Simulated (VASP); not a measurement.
Crystal: GaSe.

```
Ga Se
1.0
     3.74200    0.00000    0.00000
    -1.87100    3.24067    0.00000
     0.00000    0.00000   15.91900
Ga Se
4 4
Direct
  0.33333 0.66667 0.17700
  0.66667 0.33333 0.67700
  0.33333 0.66667 0.32300
  0.66667 0.33333 0.82300
  0.33333 0.66667 0.60000
  0.66667 0.33333 0.10000
  0.33333 0.66667 0.90000
  0.66667 0.33333 0.40000
```

* Program: VASP 6.6.1
* Task: relaxation of cell and atoms
* Functional: LDA
* Potentials or basis: VASP PAW LDA potentials, release 64 (Ga_d, Se)
* Cutoff: 500 eV
* k mesh: 6 × 6 × 2
* Occupations: gaussian, width 0.01 eV
* Spin: no spin polarisation

At the start: pressure -1.6 GPa; volume 24.13 Å³/atom.

**Question.** Where does the relaxation end?

**Answer.** Over 17 steps the energy falls by 18.0 meV/atom and the volume is 23.55 Å³/atom (-2.4 %); space group P6_3/mmc (No. 194, to 0.1 Å) before and after.

The path:
```csv
step,energy change (eV),largest force (eV/Å),pressure (GPa),volume (Å³)
1,0.0000,1.2258,-1.61,193.04
2,-0.0839,0.5855,1.81,186.33
3,-0.1383,0.0845,0.33,188.90
4,-0.1410,0.0291,-0.06,190.06
5,-0.1411,0.0184,-0.13,190.29
6,-0.1419,0.0246,-0.04,190.06
7,-0.1419,0.0555,0.05,189.83
8,-0.1420,0.0421,0.03,189.93
9,-0.1422,0.0300,-0.04,189.96
10,-0.1423,0.0289,-0.08,189.97
11,-0.1425,0.0260,-0.06,189.85
12,-0.1431,0.0183,-0.03,189.48
13,-0.1438,0.0097,-0.02,188.73
14,-0.1429,0.0333,0.06,187.24
15,-0.1439,0.0067,0.02,188.37
16,-0.1439,0.0064,-0.01,188.43
17,-0.1439,0.0029,0.02,188.37
```

Final structure:
```
Ga Se
1.0
     3.71833    0.00000    0.00000
    -1.85916    3.22016    0.00000
     0.00000    0.00000   15.73210
Ga Se
4 4
Cartesian
  0.0000 2.1468 2.7299
  1.8592 1.0734 10.5960
  0.0000 2.1468 5.1361
  1.8592 1.0734 13.0022
  0.0000 2.1468 9.4326
  1.8592 1.0734 1.5665
  0.0000 2.1468 14.1656
  1.8592 1.0734 6.2995
```

A run of the LDA cell relaxation behind this (8 atoms in its input) took 17 min of wall time on one MPI rank of Intel Xeon Platinum 8375C (Ice Lake). Command: `mpirun -np 1 vasp_std > vasp.out`. The host was shared with other jobs, which can slow a run.
